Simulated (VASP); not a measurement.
# ZnS (zinc blende type) (F-43m) in VASP: single point with PBE

Aim: the single point of ZnS (zinc blende type) with PBE.

All numbers are computed with VASP 6.6.1; they aren't measurements. Logs are shortened: lines on timing, memory, paths and dates and some standing lists are left out, and cuts for length are marked.

**1. The cell of the first run**

Symmetry: F-43m, No. 216, cubic system. Conventional cell: a = 5.450 Å, b = 5.450 Å, c = 5.450 Å, α = 90.00°, β = 90.00°, γ = 90.00°. Zn (site symmetry -43m) has 4 S at 2.36 Å within 3.1 Å. S (site symmetry -43m) has 4 Zn at 2.36 Å within 3.1 Å.

**2. Single point, PBE**

INCAR reads:

```
SYSTEM = ZnS
PREC = Accurate
ENCUT = 500
EDIFF = 1E-6
ISMEAR = -1
SIGMA = 0.02
LREAL = .False.
LASPH = .True.
NELM = 120
ALGO = Normal
ISIF = 2
LWAVE = .False.
LCHARG = .False.
GGA = PE
NBANDS = 16
GGA_COMPAT = .False.
```

KPOINTS reads:

```
regular mesh
0
Gamma
  6 6 6
  0 0 0
```

POSCAR reads:

```
ZnS
1.0
    0.0000000000      2.7250000000      2.7250000000
    2.7250000000      0.0000000000      2.7250000000
    2.7250000000      2.7250000000      0.0000000000
Zn S
1 1
Direct
    0.0000000000      0.0000000000      0.0000000000
    0.2500000000      0.2500000000      0.2500000000
```

Potentials or basis: VASP PAW PBE potentials, release 64 (Zn, S).

Command:

```console
$ cat potpaw_PBE.64/Zn/POTCAR potpaw_PBE.64/S/POTCAR > POTCAR
$ mpirun -np 1 vasp_std > vasp.out
```

OUTCAR:

```text
SYSTEM = ZnS
   PREC = Accurate
   ENCUT = 500
   EDIFF = 1E-6
   ISMEAR = -1
   LREAL = .False.
   LASPH = .True.
   NELM = 120
   ISIF = 2
   GGA = PE

 ion  position               nearest neighbor table
   1  0.000  0.000  0.000-   2 2.36   2 2.36   2 2.36   2 2.36
   2  0.250  0.250  0.250-   1 2.36   1 2.36   1 2.36   1 2.36

  LATTYP: Found a face centered cubic cell.
 ALAT       =     5.4500000000

  Lattice vectors:

 A1 = (   0.0000000000,   2.7250000000,   2.7250000000)
 A2 = (   2.7250000000,   0.0000000000,   2.7250000000)
 A3 = (   2.7250000000,   2.7250000000,   0.0000000000)

Analysis of symmetry for initial positions (statically):
=====================================================================
 Subroutine PRICEL returns:
 Original cell was already a primitive cell.

 Routine SETGRP: Setting up the symmetry group for a
 face centered cubic supercell.

 Subroutine GETGRP returns: Found 24 space group operations
 (whereof 24 operations were pure point group operations)
 out of a pool of 48 trial point group operations.

The static configuration has the point symmetry T_d .

Analysis of symmetry for dynamics (positions and initial velocities):
=====================================================================
 Subroutine PRICEL returns:
 Original cell was already a primitive cell.

 Routine SETGRP: Setting up the symmetry group for a
 face centered cubic supercell.

 Subroutine GETGRP returns: Found 24 space group operations
 (whereof 24 operations were pure point group operations)
 out of a pool of 48 trial point group operations.

The dynamic configuration has the point symmetry T_d .

 Subroutine INISYM returns: Found 24 space group operations
 (whereof 24 operations are pure point group operations),
 and found     1 'primitive' translations

----------------------------------------------------------------------------------------

                                     Primitive cell

  volume of cell :      40.4697

  direct lattice vectors                    reciprocal lattice vectors
     0.000000000  2.725000000  2.725000000    -0.183486239  0.183486239  0.183486239
     2.725000000  0.000000000  2.725000000     0.183486239 -0.183486239  0.183486239
     2.725000000  2.725000000  0.000000000     0.183486239  0.183486239 -0.183486239

  length of vectors
     3.853731957  3.853731957  3.853731957     0.317807488  0.317807488  0.317807488

  position of ions in fractional coordinates (direct lattice)
     0.000000000  0.000000000  0.000000000
     0.250000000  0.250000000  0.250000000

  ion indices of the primitive-cell ions
   primitive index   ion index
                 1           1
                 2           2

----------------------------------------------------------------------------------------

 KPOINTS: regular mesh

Automatic generation of k-mesh.
 Grid dimensions read from file:
 generate k-points for:    6    6    6

 Generating k-lattice:

  Cartesian coordinates                     Fractional coordinates (reciprocal lattice)
    -0.030581040  0.030581040  0.030581040     0.166666667  0.000000000  0.000000000
     0.030581040 -0.030581040  0.030581040     0.000000000  0.166666667  0.000000000
     0.030581040  0.030581040 -0.030581040     0.000000000  0.000000000  0.166666667

  Length of vectors
     0.052967915  0.052967915  0.052967915

  Shift w.r.t. Gamma in fractional coordinates (k-lattice)
     0.000000000  0.000000000  0.000000000

 Subroutine IBZKPT returns following result:
 ===========================================

 Found     16 irreducible k-points:

 Following reciprocal coordinates:
            Coordinates               Weight
  0.000000  0.000000  0.000000      1.000000
  0.166667  0.000000  0.000000      8.000000
  0.333333  0.000000  0.000000      8.000000
  0.500000  0.000000  0.000000      4.000000
  0.166667  0.166667  0.000000      6.000000
  0.333333  0.166667  0.000000     24.000000
[... 8 lines left out ...]
 -0.333333  0.333333  0.166667     24.000000
 -0.333333  0.500000  0.166667     12.000000
   k-points           NKPTS =     16   k-points in BZ     NKDIM =     16   number of bands    NBANDS=     16
   number of dos      NEDOS =    301   number of ions     NIONS =      2
   total plane-waves  NPLWV =  21952
   dimension x,y,z NGX =    28 NGY =   28 NGZ =   28
   dimension x,y,z NGXF=    56 NGYF=   56 NGZF=   56
   ions per type =               1   1
   NGX,Y,Z   is equivalent  to a cutoff of  12.08, 12.08, 12.08 a.u.
   NGXF,Y,Z  is equivalent  to a cutoff of  24.16, 24.16, 24.16 a.u.
 SYSTEM =  ZnS
   PREC   = accura    normal or accurate (medium, high low for compatibility)
   ISTART =      0    job   : 0-new  1-cont  2-samecut
   ICHARG =      2    charge: 1-file 2-atom 10-const
   ISPIN  =      1    spin polarized calculation?
   LNONCOLLINEAR =      F non collinear calculations
   LSORBIT =      F    spin-orbit coupling
   LASPH  =      T    aspherical Exc in radial PAW
   ENCUT  =  500.0 eV  36.75 Ry    6.06 a.u.   7.03  7.03  7.03*2*pi/ulx,y,z
   NELM   =    120;   NELMIN=  2; NELMDL= -5     # of ELM steps
   EDIFF  = 0.1E-05   stopping-criterion for ELM
   LREAL  =      F    real-space projection
   EDIFFG = 0.1E-04   stopping-criterion for IOM
   NSW    =      0    number of steps for IOM
   IBRION =     -1    ionic relax: 0-MD 1-quasi-New 2-CG
   NFREE  =      0    steps in history (QN), initial steepest desc. (CG)
   ISIF   =      2    stress and relaxation
   ISYM   =      2    0-nonsym 1-usesym 2-fastsym
   POTIM  = 0.5000    time-step for ionic-motion
   TEBEG  =    0.0;   TEEND  =   0.0 temperature during run
   PSTRESS=    0.0 pullay stress
   NELECT =      18.0000    total number of electrons
   NUPDOWN=      -1.0000    fix difference up-down
   EMIN   =  10.00;   EMAX   =-10.00  energy-range for DOS
   EFERMI =   0.00;   METHOD = LEGACY
   ISMEAR =    -1;   SIGMA  =   0.02  broadening in eV -4-tet -1-fermi 0-gaus
   EFERMI_NEDOS =   21; number of points for ismear=-14 and -15
   IALGO  =     38    algorithm
   IMIX   =      4    mixing-type and parameters
     AMIX     =   0.40;   BMIX     =  1.00
     AMIX_MAG =   1.60;   BMIX_MAG =  1.00
  volume/ion in A,a.u.               =      20.23       136.55
  Fermi-wavevector in a.u.,A,eV,Ry     =   1.249652  2.361500 21.247275  1.561631
  Thomas-Fermi vector in A             =   2.383683
   LORBIT       =      0    0 simple, 1 ext, 2 COOP (PROOUT), +10 PAW based schemes
   GGA     = PE    functional components
   LHFCALC =     F    Hartree Fock is set to
   AEXX    =    0.0000 exact exchange contribution
   IVDW    =     0    specifies the selected vdW correction
   LEPSILON=     F    determine dielectric tensor
   LRPA    =     F    only Hartree local field effects (RPA)
 non-spin polarized calculation
  energy-cutoff  :      500.00
  volume of cell :       40.47
 maximum number of plane-waves:      1034
   NGX = 13   NGY = 13   NGZ = 13

 number of electron      17.9999987 magnetization

 Free energy of the ion-electron system (eV)
  ---------------------------------------------------
  ext. energy  EPLUGINS =         0.00000000
  ---------------------------------------------------
  free energy    TOTEN  =        -6.84936255 eV

  energy without entropy =       -6.84936255  energy(sigma->0) =       -6.84936255

 E-fermi :   2.3290     XC(G=0):  -9.5101

 val. band max:        1.8759841722   @ k =   0.0000   0.0000   0.0000
 cond. band min:       3.8779916586   @ k =   0.0000   0.0000   0.0000
 fundamental gap:      2.0020074864
 Fermi energy:         2.3289746193

 k-point     1 :       0.0000    0.0000    0.0000
  band No.  band energies     occupation
      1     -11.0904      2.00000
      2      -4.3680      2.00000
      3      -4.3680      2.00000
      4      -4.3680      2.00000
      5      -3.8999      2.00000
      6      -3.8999      2.00000
[... 8 lines left out ...]
     15      13.6072      0.00000
     16      13.6072      0.00000

 k-point     2 :       0.1667    0.0000    0.0000
  band No.  band energies     occupation
      1     -10.8969      2.00000
      2      -4.3572      2.00000
      3      -4.3347      2.00000
      4      -4.3347      2.00000
      5      -3.9015      2.00000
      6      -3.9015      2.00000
[... 8 lines left out ...]
     15      12.8351      0.00000
     16      14.4758      0.00000

 k-point     3 :       0.3333    0.0000    0.0000
  band No.  band energies     occupation
      1     -10.4602      2.00000
      2      -4.2790      2.00000
      3      -4.2790      2.00000
      4      -4.1957      2.00000
      5      -3.8887      2.00000
      6      -3.8887      2.00000
[... 8 lines left out ...]
     15      13.4229      0.00000
     16      13.6675      0.00000

 k-point     4 :       0.5000    0.0000    0.0000
  band No.  band energies     occupation
      1     -10.2091      2.00000
      2      -4.2590      2.00000
      3      -4.2590      2.00000
      4      -3.8715      2.00000
      5      -3.8715      2.00000
      6      -3.7055      2.00000
[... 8 lines left out ...]
     15      15.2162      0.00000
     16      15.2162      0.00000

 k-point     5 :       0.1667    0.1667    0.0000
  band No.  band energies     occupation
      1     -10.8323      2.00000
      2      -4.3931      2.00000
      3      -4.3030      2.00000
      4      -4.3030      2.00000
      5      -3.9244      2.00000
      6      -3.8823      2.00000
[... 8 lines left out ...]
     15      13.9593      0.00000
     16      15.6946      0.00000

 k-point     6 :       0.3333    0.1667    0.0000
  band No.  band energies     occupation
      1     -10.4729      2.00000
      2      -4.3462      2.00000
      3      -4.2363      2.00000
      4      -4.2193      2.00000
      5      -3.9166      2.00000
      6      -3.8670      2.00000
[... 8 lines left out ...]
     15      14.3837      0.00000
     16      15.7751      0.00000

 k-point     7 :       0.5000    0.1667    0.0000
  band No.  band energies     occupation
      1     -10.1430      2.00000
      2      -4.2627      2.00000
      3      -4.2077      2.00000
      4      -3.9828      2.00000
      5      -3.8664      2.00000
      6      -3.7437      2.00000
[... 8 lines left out ...]
     15      15.2562      0.00000
     16      15.7889      0.00000

 k-point     8 :      -0.3333    0.1667    0.0000
  band No.  band energies     occupation
      1     -10.2273      2.00000
      2      -4.2531      2.00000
      3      -4.2305      2.00000
      4      -4.0372      2.00000
      5      -3.9020      2.00000
      6      -3.8362      2.00000
[... 8 lines left out ...]
     15      14.7999      0.00000
     16      15.9186      0.00000

 k-point     9 :      -0.1667    0.1667    0.0000
  band No.  band energies     occupation
      1     -10.6188      2.00000
      2      -4.3158      2.00000
      3      -4.2933      2.00000
      4      -4.2755      2.00000
      5      -3.9190      2.00000
      6      -3.8770      2.00000
[... 8 lines left out ...]
     15      13.7871      0.00000
     16      16.1011      0.00000

 k-point    10 :       0.3333    0.3333    0.0000
  band No.  band energies     occupation
      1     -10.2490      2.00000
      2      -4.3964      2.00000
      3      -4.1445      2.00000
      4      -4.1445      2.00000
      5      -3.9068      2.00000
      6      -3.8471      2.00000
[... 8 lines left out ...]
     15      14.8797      0.00000
     16      18.8152      0.00000

 k-point    11 :       0.5000    0.3333    0.0000
  band No.  band energies     occupation
      1      -9.9956      2.00000
      2      -4.3185      2.00000
      3      -4.0992      2.00000
      4      -4.0602      2.00000
      5      -3.8480      2.00000
      6      -3.7228      2.00000
[... 8 lines left out ...]
     15      15.4511      0.00000
     16      16.6001      0.00000

 k-point    12 :      -0.3333    0.3333    0.0000
  band No.  band energies     occupation
      1      -9.9875      2.00000
      2      -4.2582      2.00000
      3      -4.1394      2.00000
      4      -3.9535      2.00000
      5      -3.8856      2.00000
      6      -3.6290      2.00000
[... 8 lines left out ...]
     15      13.5312      0.00000
     16      18.2010      0.00000

 k-point    13 :       0.5000    0.5000    0.0000
  band No.  band energies     occupation
      1      -9.9131      2.00000
      2      -4.3729      2.00000
      3      -4.0452      2.00000
      4      -4.0452      2.00000
      5      -3.8295      2.00000
      6      -3.6925      2.00000
[... 8 lines left out ...]
     15      15.5548      0.00000
     16      16.3293      0.00000

 k-point    14 :       0.5000    0.3333    0.1667
  band No.  band energies     occupation
      1     -10.1581      2.00000
      2      -4.2708      2.00000
      3      -4.1970      2.00000
      4      -4.0822      2.00000
      5      -3.8772      2.00000
      6      -3.8255      2.00000
[... 8 lines left out ...]
     15      15.6954      0.00000
     16      16.3167      0.00000

 k-point    15 :      -0.3333    0.3333    0.1667
  band No.  band energies     occupation
      1      -9.9874      2.00000
      2      -4.2369      2.00000
      3      -4.1584      2.00000
      4      -3.9472      2.00000
      5      -3.9072      2.00000
      6      -3.6020      2.00000
[... 8 lines left out ...]
     15      15.4897      0.00000
     16      16.1760      0.00000

 k-point    16 :      -0.3333    0.5000    0.1667
  band No.  band energies     occupation
      1      -9.9090      2.00000
      2      -4.2696      2.00000
      3      -4.0917      2.00000
      4      -4.0060      2.00000
      5      -3.8776      2.00000
      6      -3.5659      2.00000
[... 8 lines left out ...]
     15      15.6934      0.00000
     16      16.5960      0.00000

------------------------ aborting loop because EDIFF is reached ----------------------------------------

  FORCE on cell =-STRESS in cart. coord.  units (eV):
  Direction    XX          YY          ZZ          XY          YZ          ZX
  --------------------------------------------------------------------------------------
  -------------------------------------------------------------------------------------
  Total       -0.0225968     -0.0225968     -0.0225968     -0.0000000     -0.0000000     -0.0000000
  in kB       -0.8945984     -0.8945984     -0.8945984     -0.0000000     -0.0000000     -0.0000000
  external PRESSURE =      -0.8945984 kB  Pullay stress =       0.0000000 kB

 VOLUME and BASIS-vectors are now :
 -----------------------------------------------------------------------------
  energy-cutoff  :      500.00
  volume of cell :       40.47
      direct lattice vectors                 reciprocal lattice vectors
     0.000000000  2.725000000  2.725000000    -0.183486239  0.183486239  0.183486239
     2.725000000  0.000000000  2.725000000     0.183486239 -0.183486239  0.183486239
     2.725000000  2.725000000  0.000000000     0.183486239  0.183486239 -0.183486239

 POSITION                                       TOTAL-FORCE (eV/Angst)
 -----------------------------------------------------------------------------------
      0.00000      0.00000      0.00000         0.000000      0.000000      0.000000
      1.36250      1.36250      1.36250        -0.000000     -0.000000     -0.000000
 -----------------------------------------------------------------------------------
    total drift:                                0.000000      0.000000      0.000000

  FREE ENERGIE OF THE ION-ELECTRON SYSTEM (eV)
  ---------------------------------------------------
  free  energy   TOTEN  =        -6.8493625524 eV

  energy  without entropy=       -6.8493625524  energy(sigma->0) =       -6.84936255
```

Run time: 13 s. Hardware: 1 thread of Intel Xeon 8481C, shared host; peak memory 0.15 GiB.

What came out:

- Free energy: -6.8494 eV
- Pressure: -0.1 GPa
- Band gap on the k mesh: 2.00 eV
